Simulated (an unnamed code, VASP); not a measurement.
## One calculation of ZrS2, two programs

Contents of INCAR:

```
SYSTEM = ZrS2
ALGO = Normal
DIPOL = 0.5 0.5 0.500
EDIFF = 1E-6
ENCUT = 400
GGA = PE
GGA_COMPAT = .FALSE.
IDIPOL = 3
ISIF = 2
ISMEAR = 0
IVDW = 12
LASPH = .TRUE.
LCHARG = .FALSE.
LDIPOL = .TRUE.
LREAL = .FALSE.
LWAVE = .FALSE.
NBANDS = 19
NELM = 120
NELMDL = -8
PREC = Accurate
SIGMA = 0.02
```

KPOINTS

```
k-points
0
G
  9 9 1
  0 0 0
```

POSCAR

```
ZrS2
1.0
    3.5420000000      0.0000000000      0.0000000000
   -1.7710000000      3.0674619802      0.0000000000
    0.0000000000      0.0000000000     32.0000000000
Zr S
1 2
Direct
    0.0000000000      0.0000000000      0.5000000000
    0.3333333333      0.6666666667      0.5524375000
    0.3333333333      0.6666666667      0.4475625000
```

Input for the unnamed code:

```yaml
crystal:
  lattice:
    - [3.542, 0.0, 0.0]
    - [-1.771, 3.0674619802, 0.0]
    - [0.0, 0.0, 32.0]
  atoms:
    - { symbol: Zr, position: [0.0, 0.0, 0.5] }
    - { symbol: S, position: [0.3333333333, 0.6666666667, 0.5524375] }
    - { symbol: S, position: [0.3333333333, 0.6666666667, 0.4475625] }
  periodic: [true, true, false]
basis:
  ecutwfc: 420
kpoints:
  mp_grid: { grid: [9, 9, 1] }
hamiltonian:
  xc: pbe
  pseudopotentials: { kind: paw, paw: { folder: soft_1 } }
  dispersion: d3bj
scf:
  occupations: { method: gaussian, width: 0.02 }
output:
  forces: true
  stress: true
  eigenvalues: true
```

Alike in both runs: task single point; functional PBE; dispersion D3(BJ); k mesh 9 × 9 × 1; occupations gaussian, width 0.02 eV; no spin polarisation.

|  | VASP | unnamed code |
| --- | --- | --- |
| version | VASP 6.6.1 | unnamed code |
| potentials or method | VASP PAW PBE potentials, release 64 (Zr_sv, S), cutoff 400 eV | scalar-relativistic, plane waves, PAW |
| valence electrons in the cell | 24 | 24 |

```tsv
	VASP	unnamed code	unnamed code less VASP
gap on the k mesh at the Fermi level (eV)	1.06	1.05	-0.006
least direct gap on the mesh (eV)	1.28	1.28	+0.001
rms of the force components (eV/Å)	0.651	0.652	+0.0001
```

Atom by atom the forces differ by 0.000 eV/Å (rms over components).

How long it took:

|  | unnamed code | VASP |
| --- | --- | --- |
| wall time | 6.2 s | not given |
| run on | 1 thread | 1 core |
| processor | AMD EPYC 7R43 (Zen 3) | Intel Xeon 6975P-C (Granite Rapids) |
| launch command | `dft run input.yaml --threads 1 --pin off --max-ram 3072MiB --backend cpu --events-out ev --progress --plain --runs-dir out` | `mpirun -np 1 vasp_std > vasp.out` |

Each time is that of a single run on a host shared with other jobs, which can slow it. A run may also have computed things that aren't shown. The unnamed code was a development build. These times show the scale of the cost.
